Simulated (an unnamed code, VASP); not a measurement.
One calculation of Ba2NF, two programs

The input INCAR:

```
SYSTEM = Ba2NF
ALGO     = Normal         ! electronic algorithm
EDIFF    = 1E-6           ! SCF threshold, eV
ENCUT    = 1350           ! plane-wave cutoff, eV
GGA      = CA             ! functional
GGA_COMPAT= .False.      
ISIF     = 2              ! what is computed and relaxed
ISMEAR   = 0              ! smearing method
LASPH    = .True.         ! aspherical terms in the spheres
LCHARG   = .False.        ! write CHGCAR
LREAL    = .False.        ! projectors in reciprocal space
LWAVE    = .False.        ! write WAVECAR
NBANDS   = 24             ! bands
NELM     = 120            ! most SCF steps
PREC     = Accurate       ! precision mode
SIGMA    = 0.05           ! smearing width, eV
```

The input KPOINTS:

```
k-points
0
Gamma
  9 9 9
  0 0 0
```

File POSCAR:

```
Ba2NF
1.0
    1.8499566304      1.0680729585      6.4080990144
   -1.8499566304      1.0680729585      6.4080990144
    0.0000000000     -2.1361459170      6.4080990144
Ba N F
2 1 1
Direct
    0.7576400200      0.7576400200      0.7576400200
    0.2423599800      0.2423599800      0.2423599800
    0.5000000000      0.5000000000      0.5000000000
    0.0000000000      0.0000000000      0.0000000000
```

Input for the unnamed code:

```yaml
crystal:
  lattice:
    - [1.8499566304, 1.0680729585, 6.4080990144]
    - [-1.8499566304, 1.0680729585, 6.4080990144]
    - [0.0, -2.136145917, 6.4080990144]
  atoms:
    - { symbol: Ba, position: [0.75764002, 0.75764002, 0.75764002] }
    - { symbol: Ba, position: [0.24235998, 0.24235998, 0.24235998] }
    - { symbol: "N", position: [0.5, 0.5, 0.5] }
    - { symbol: F, position: [0.0, 0.0, 0.0] }
basis:
  ecutwfc: 420
kpoints:
  mp_grid: { grid: [9, 9, 9] }
hamiltonian:
  xc: lda
scf:
  occupations: { method: gaussian, width: 0.05 }
output:
  forces: true
  stress: true
  eigenvalues: true
```

Change from the starting cell: strain -0.080 along x and y, -0.040 along z, atoms carried along.

Alike in both runs: task single point; functional LDA; k mesh 9 × 9 × 9; occupations gaussian, width 0.05 eV; no spin polarisation.

|  | VASP | unnamed code |
| --- | --- | --- |
| version | VASP 6.6.1 | unnamed code |
| potentials or method | VASP PAW LDA potentials, release 64 (Ba_sv, N_h, F_h) | scalar-relativistic, plane waves, PAW |
| plane-wave cutoff (eV) | 1350 | 420 |
| valence electrons in the cell | 32 | 32 |

The unnamed code gave:

* gap on the k mesh at the Fermi level (eV): 0.52
* least direct gap on the mesh (eV): 0.58
* pressure (GPa): 10.9
* traceless stress, the component that is largest in VASP (GPa): -0.56
* rms of the force components (eV/Å): 0.292

Question: What did VASP give for the same quantities?

Answer: gap on the k mesh at the Fermi level (eV): 0.49; least direct gap on the mesh (eV): 0.56; pressure (GPa): 13.8; traceless stress, the component that is largest in VASP (GPa): -0.57; rms of the force components (eV/Å): 0.408.

LDA's correlation is that of Perdew and Zunger in VASP and of Perdew and Wang (1992) in the unnamed code. Atom by atom the forces differ by 0.116 eV/Å (rms over components).

Spin-orbit coupling is off throughout.
